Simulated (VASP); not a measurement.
Wanted: the native input for a VASP 6.6.1 run.

```
Task                    : single point
Functional              : LDA
Potentials or basis     : VASP PAW LDA potentials, release 64 (Fe_sv, O)
Cutoff                  : 520 eV
k mesh                  : 11 × 11 × 11
Occupations             : fermi-dirac, width 0.05 eV
Spin                    : collinear spin, ferromagnetic start
Starting moments        : [3.0, 0.0] μB
Hubbard terms           : Fe d U = 6.0 eV
Dipole correction       : no
k mesh for the DOS      : 17 × 17 × 17
Occupations for the DOS : tetrahedron
Further INCAR settings  : ALGO = Normal; EDIFF = 1e-06; NBANDS = 22
```

Crystal: FeO.

```
Fe O
1.0
     1.51768    0.87623    2.51579
    -1.51768    0.87623    2.51579
     0.00000   -1.75247    2.51579
Fe O
1 1
Cartesian
  0.0000 0.0000 0.0000
  0.0000 0.0000 3.7737
```

One way to write it, as run:

POSCAR

```
FeO
1.0
    1.5176821100      0.8762341800      2.5157945800
   -1.5176821100      0.8762341800      2.5157945800
    0.0000000000     -1.7524683500      2.5157945800
Fe O
1 1
Direct
    0.0000000000      0.0000000000      0.0000000000
    0.5000000000      0.5000000000      0.5000000000
```

INCAR.step1

```
  PREC = Accurate
  ENCUT = 520
  EDIFF = 1E-6
  ISMEAR = -1
  SIGMA = 0.05
  LREAL = F
  LASPH = T
  NELM = 200
  ALGO = Normal
  ISIF = 2
  LWAVE = F
  LCHARG = T
  ISPIN = 2
  MAGMOM = 3 0
  LMAXMIX = 4
  LDAU = T
  LDAUTYPE = 2
  LDAUL = 2 -1
  LDAUU = 6 0
  LDAUJ = 0 0
  LDAUPRINT = 1
  NBANDS = 22
  GGA_COMPAT = F
  NEDOS = 2001
  LORBIT = 11
```

KPOINTS.step1

```
regular mesh
0
Gamma
  11 11 11
```

INCAR.step2

```
  PREC = Accurate
  ENCUT = 520
  EDIFF = 1E-6
  ISMEAR = -5
  SIGMA = 0.05
  LREAL = F
  LASPH = T
  NELM = 200
  ALGO = Normal
  ISIF = 2
  LWAVE = F
  LCHARG = F
  ISPIN = 2
  MAGMOM = 3 0
  LORBIT = 11
  LMAXMIX = 4
  LDAU = T
  LDAUTYPE = 2
  LDAUL = 2 -1
  LDAUU = 6 0
  LDAUJ = 0 0
  LDAUPRINT = 1
  NBANDS = 22
  NEDOS = 2001
  ICHARG = 11
  GGA_COMPAT = F
```

KPOINTS.step2

```
regular mesh
0
Gamma
  17 17 17
```

Potentials or basis: VASP PAW LDA potentials, release 64 (Fe_sv, O).

The run is started by

```console
$ cat potpaw_LDA.64/Fe_sv/POTCAR potpaw_LDA.64/O/POTCAR > POTCAR
$ cp INCAR.step1 INCAR
$ cp KPOINTS.step1 KPOINTS
$ mpirun -np 1 vasp_std > vasp.out
$ cp INCAR.step2 INCAR
$ cp KPOINTS.step2 KPOINTS
$ mpirun -np 1 vasp_std > vasp.out
```

Results of the run:

* Net moment: 4.02 μB per cell
* Site moments: Fe +3.69; O +0.20 μB
* Valence electrons inside the program's atomic spheres: Fe 13.59; O 4.98

Caveat: a cell with one magnetic atom can't hold antiferromagnetic order, which such compounds often take.

Wall time 3.9 min on 1 thread of Intel(R) Xeon(R) Platinum 8259CL CPU @ 2.50GHz (Skylake/Cascade Lake), on a shared host, peak memory 0.4 GiB.
